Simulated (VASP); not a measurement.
Crystal: Ba.

```
CELL_PARAMETERS angstrom
3.99965 0.00000 0.00000
0.00000 3.99965 0.00000
0.00000 0.00000 3.60554
ATOMIC_POSITIONS crystal
Ba 0.50000 0.50000 0.50000
```

```yaml
Program: VASP 6.6.1
Task: relaxation of cell and atoms
Functional: BLYP
Dispersion: D3(BJ)
Potentials_or_basis: VASP PAW PBE potentials, release 64 (Ba_sv)
Cutoff: 600 eV
k_mesh: 8 × 8 × 9
Occupations: fermi-dirac, width 0.1 eV
Spin: no spin polarisation
```

At the start: pressure -0.0 GPa; volume 57.68 Å³/atom.

Where does the relaxation end?

Over 6 steps the energy falls by 44.7 meV/atom and the volume is 57.04 Å³/atom (-1.1 %); space group P4/mmm (No. 123, to 0.1 Å) before, Pm-3m (No. 221, to 0.1 Å).

Step by step:
| step | energy change (eV) | largest force (eV/Å) | pressure (GPa) | volume (Å³) |
| --- | --- | --- | --- | --- |
| 1 | 0.0000 | 0.0000 | -0.03 | 57.68 |
| 2 | -0.0382 | 0.0000 | -0.09 | 57.51 |
| 3 | -0.0445 | 0.0000 | -0.07 | 57.28 |
| 4 | -0.0446 | 0.0000 | -0.08 | 57.31 |
| 5 | -0.0446 | 0.0000 | -0.09 | 57.32 |
| 6 | -0.0447 | 0.0000 | -0.04 | 57.04 |

Final structure:
```
CELL_PARAMETERS angstrom
3.85049 0.00000 0.00000
0.00000 3.85049 0.00000
0.00000 0.00000 3.84699
ATOMIC_POSITIONS crystal
Ba 0.50000 0.50000 0.50000
```

Caveat: the PAW data sets were made with another functional, which shifts forces and pressure a little.

Timing: the BLYP+D3(BJ) cell relaxation behind this took 58 s of wall time on one MPI rank of Intel Xeon 6975P-C (Granite Rapids). Launch command: `mpirun -np 1 vasp_std > vasp.out`. The host was shared with other jobs, which can slow a run.
